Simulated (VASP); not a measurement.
## GePbSe2: single point with PBE

GePbSe2:

```
Ge Se Pb
1.0
     8.38996    0.00000    0.00000
     0.00000    8.38996    0.00000
     0.00000    0.00000    5.94538
Ge Se Pb
4 8 4
Direct
  0.00269 0.00344 0.99537
  0.99283 0.49548 0.98092
  0.50279 0.99545 0.03296
  0.49460 0.49169 0.00482
  0.00915 0.00092 0.48377
  0.24686 0.25086 0.01901
  0.00208 0.49033 0.50064
  0.24700 0.76030 0.01187
  0.49575 0.00575 0.50288
  0.74512 0.24974 0.01808
  0.50617 0.50053 0.49108
  0.75317 0.75980 0.99478
  0.25221 0.24877 0.49118
  0.24835 0.74954 0.50526
  0.74655 0.25090 0.49240
  0.75335 0.74873 0.49780
```

```json
{
  "Program": "VASP 6.6.1",
  "Task": "single point",
  "Functional": "PBE",
  "Potentials or basis": "VASP PAW PBE potentials, release 64 (Ge_d, Se, Pb_d)",
  "Cutoff": "520 eV",
  "k mesh": "2 × 2 × 2",
  "Occupations": "fermi-dirac, width 0.069 eV",
  "Spin": "no spin polarisation",
  "Dipole correction": "no",
  "Further INCAR settings": "LREAL = Auto; ALGO = Normal; EDIFF = 1e-07; NBANDS = 94"
}
```

```json
{
  "Pressure": "1.9 GPa",
  "Largest force": "0.637 eV/Å",
  "Band gap on the k mesh": "0.13 eV"
}
```

Forces in eV/Å, atoms in the order of the input:
```
Ge   0.025 -0.308  0.254
Ge   0.004 -0.098 -0.089
Ge  -0.064 -0.206  0.245
Ge  -0.007 -0.144  0.268
Se  -0.280 -0.036  0.005
Se   0.036  0.298 -0.561
Se  -0.105  0.404  0.302
Se   0.014  0.136 -0.176
Se   0.270 -0.407 -0.408
Se  -0.003  0.339 -0.521
Se  -0.094  0.120 -0.126
Se  -0.009  0.101  0.174
Pb  -0.011  0.066  0.346
Pb   0.037 -0.138  0.041
Pb   0.161 -0.161  0.307
Pb   0.024  0.032 -0.063
```

Stress tensor (GPa, compression positive):
```
-0.32 -0.01 -0.04
-0.01 -0.32  0.15
-0.04  0.15  6.29
```

Levels at points of the mesh, in eV from the valence-band top:
| k point | band 78 | band 79 | band 80 | band 81 | band 82 | band 83 |
| --- | --- | --- | --- | --- | --- | --- |
| (0.00, 0.00, 0.00) | -1.07 | -0.80 | -0.77 | 1.01 | 1.02 | 1.14 |
| (0.50, 0.00, 0.00) | -1.67 | -1.08 | -1.04 | 1.89 | 1.90 | 2.13 |
| (0.00, 0.50, 0.00) | -1.65 | -1.08 | -1.05 | 1.86 | 1.90 | 2.09 |
| (0.50, 0.50, 0.00) | -0.87 | -0.86 | -0.82 | 1.20 | 1.23 | 1.26 |
| (0.00, 0.00, 0.50) | -0.37 | -0.04 | 0.00 | 0.13 | 0.16 | 0.24 |
| (0.50, 0.00, 0.50) | -0.95 | -0.82 | -0.79 | 0.64 | 0.70 | 1.01 |
| (0.00, 0.50, 0.50) | -0.99 | -0.89 | -0.75 | 0.62 | 0.72 | 0.97 |
| (0.50, 0.50, 0.50) | -0.76 | -0.74 | -0.65 | 0.85 | 0.86 | 0.92 |

It took 5.3 min on 1 thread of Intel(R) Xeon(R) 6975P-C (Granite Rapids) (shared host), peak memory 0.56 GiB.

Caveat: the k points lie up to 0.53 Å⁻¹ apart; the atoms stand as in a frame of molecular dynamics; spin-orbit coupling is left out, which moves the levels of the heavy elements. A k mesh can miss the band edges.
